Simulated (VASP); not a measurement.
A run of VASP 6.6.1 is set up as follows.

The input INCAR:

```
  PREC = Accurate
  ENCUT = 520
  EDIFF = 1E-8
  ISMEAR = 0
  SIGMA = 0.01
  LREAL = False
  LASPH = True
  NELM = 60
  ALGO = Normal
  ISIF = 2
  LWAVE = False
  LCHARG = False
  GGA = PS
  LEPSILON = True
```

Contents of KPOINTS:

```
Automatic mesh
0
Gamma
  7 7 5
```

POSCAR

```
Te
1.0
    4.4540000000      0.0000000000      0.0000000000
   -2.2270000000      3.8572771485      0.0000000000
    0.0000000000      0.0000000000      5.9240000000
Te
3
Direct
    0.7310000000      0.7310000000      0.0000000000
    0.0000000000      0.2690000000      0.6666666667
    0.2690000000      0.0000000000      0.3333333333
```

Potentials or basis: VASP PAW PBE potentials, release 64 (Te).

Command:

```sh
$ cat potpaw_PBE.64/Te/POTCAR > POTCAR
$ mpirun -np 1 vasp_std > vasp.out
```

Q: What does it give for the electronic dielectric tensor (diagonal)?

A: 36.86, 36.86, 68.62.

Q: Estimate the Born charges (mean of the diagonal).

A: Te +0.00 e.

Q: What does it give for the band gap on the k mesh?

A: 0.59 eV (least direct gap 0.76 eV).

Electronic dielectric tensor:
```
36.86  0.00  0.00
 0.00 36.86  0.00
 0.00  0.00 68.62
```

Caveat: the gap is small at this level, which inflates the dielectric constant; spin-orbit coupling is left out, which moves the levels of the heavy elements. A k mesh can miss the band edges.

The VASP run behind this (3 atoms in its input) took 6.2 min of wall time on one MPI rank of Intel Xeon Platinum 8559C (Emerald Rapids). The host was shared with other jobs, which can slow a run.
